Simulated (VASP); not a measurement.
Input of a VASP 6.6.1 run:

The input POSCAR:

```
BaO
1.0
    0.0000000000      2.6821317402      2.6821317402
    2.6821317402      0.0000000000      2.6821317402
    2.6821317402      2.6821317402      0.0000000000
Ba O
1 1
Direct
    0.0000000000      0.0000000000      0.0000000000
    0.5000000000      0.5000000000      0.5000000000
```

File INCAR.step1:

```
ALGO = Normal ; EDIFF = 1E-5
ENCUT = 660 ; GGA = PE
GGA_COMPAT = False ; ISMEAR = 0
LASPH = True ; LCHARG = False
LREAL = False ; LWAVE = True
NBANDS = 15 ; NELM = 120
PREC = Accurate ; SIGMA = 0.01
```

Contents of INCAR.step2:

```
ALGO = Normal ; EDIFF = 1E-6
ENCUT = 660 ; GGA_COMPAT = False
ISIF = 2 ; ISMEAR = 0
ISTART = 1 ; LASPH = True
LCHARG = False ; LMIXTAU = True
LREAL = False ; LWAVE = False
METAGGA = R2SCAN ; NBANDS = 15
NELM = 120 ; PREC = Accurate
SIGMA = 0.01
```

File KPOINTS:

```
k-points
0
Gamma
  8 8 8
```

Potentials or basis: VASP PAW PBE potentials, release 64 (Ba_sv, O).

Command:

```console
$ cat potpaw_PBE.64/Ba_sv/POTCAR potpaw_PBE.64/O/POTCAR > POTCAR
$ cp INCAR.step1 INCAR
$ mpirun -np 1 vasp_std > vasp.out
$ cp INCAR.step2 INCAR
$ mpirun -np 1 vasp_std > vasp.out
```

Predict the pressure.

11.8 GPa.

Predict the band gap on the k mesh.

1.92 eV.

Caveat: the cell differs from its parent crystal (strain -3.2%); the cell stands under pressure; the PAW data sets were made with another functional, which shifts forces and pressure a little; spin-orbit coupling is left out, which moves the levels of the heavy elements. A k mesh can miss the band edges.

Run time: the r2SCAN single point behind this (2 atoms in its input) took 95 s of wall time on one MPI rank of Intel Xeon 8259CL. The host was shared, so the time is rough.
